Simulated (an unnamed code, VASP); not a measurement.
## One calculation of CaO, two programs

File POSCAR:

```
CaO
1.0
   -0.0079918338      2.3895582928      2.3895582928
    2.3895582928     -0.0079918338      2.3895582928
    2.3895582928      2.3895582928     -0.0079918338
Ca O
1 1
Direct
    0.0000000000      0.0000000000      0.0000000000
    0.5000000000      0.5000000000      0.5000000000
```

File INCAR.step1:

```
PREC = Accurate ; ENCUT = 1480
ISMEAR = 0 ; SIGMA = 0.01
LREAL = False ; LASPH = True
NELM = 120 ; NBANDS = 15
GGA = PE ; ALGO = Normal
EDIFF = 1E-5 ; LWAVE = True
LCHARG = False ; GGA_COMPAT = False
```

The input INCAR.step2:

```
PREC = Accurate ; ENCUT = 1480
EDIFF = 1E-6 ; ISMEAR = 0
SIGMA = 0.01 ; LREAL = False
LASPH = True ; NELM = 120
ALGO = Normal ; ISIF = 2
LWAVE = False ; LCHARG = False
METAGGA = R2SCAN ; LMIXTAU = True
NBANDS = 15 ; ISTART = 1
GGA_COMPAT = False
```

File KPOINTS:

```
regular mesh
0
Gamma
  10 10 10
```

Input for the unnamed code:

```yaml
crystal:
  lattice:
    - [-0.0079918338, 2.3895582928, 2.3895582928]
    - [2.3895582928, -0.0079918338, 2.3895582928]
    - [2.3895582928, 2.3895582928, -0.0079918338]
  atoms:
    - { symbol: Ca, position: [0.0, 0.0, 0.0] }
    - { symbol: O, position: [0.5, 0.5, 0.5] }
kpoints:
  mp_grid: { grid: [10, 10, 10] }
  band_path:
    path:
      - [0.0, 0.0, 0.0]
      - [0.5, 0.0, 0.5]
      - [0.625, 0.25, 0.625]
      - [0.375, 0.375, 0.75]
      - [0.5, 0.5, 0.5]
      - [0.5, 0.25, 0.75]
    npoints: 1
hamiltonian:
  xc: r2scan
scf:
  occupations: { method: fixed }
  n_extra_bands: 4
output:
  forces: true
  stress: true
  eigenvalues: true
```

Change from the starting cell: shear_111 strain -0.5%.

Alike in both runs: task single point; functional r2SCAN; k mesh 10 × 10 × 10; no spin polarisation.

|  | VASP | unnamed code |
| --- | --- | --- |
| version | VASP 6.6.1 | unnamed code |
| potentials or method | VASP PAW PBE potentials, release 64 (Ca_sv, O_h) | plane waves, PAW |
| plane-wave cutoff (eV) | 1480 | 500 |
| occupations | gaussian, width 0.01 eV | fixed |
| valence electrons in the cell | 16 | 16 |

The unnamed code gave:

- gap on the k mesh at the Fermi level (eV): 4.19
- pressure (GPa): 0.6
- traceless stress, the component that is largest in VASP (GPa): 0.26

Question: Estimate VASP's values.

Answer: gap on the k mesh at the Fermi level (eV): 4.18; pressure (GPa): 1.6; traceless stress, the component that is largest in VASP (GPa): 0.26.

VASP's potentials were made for PBE, not for r2SCAN.
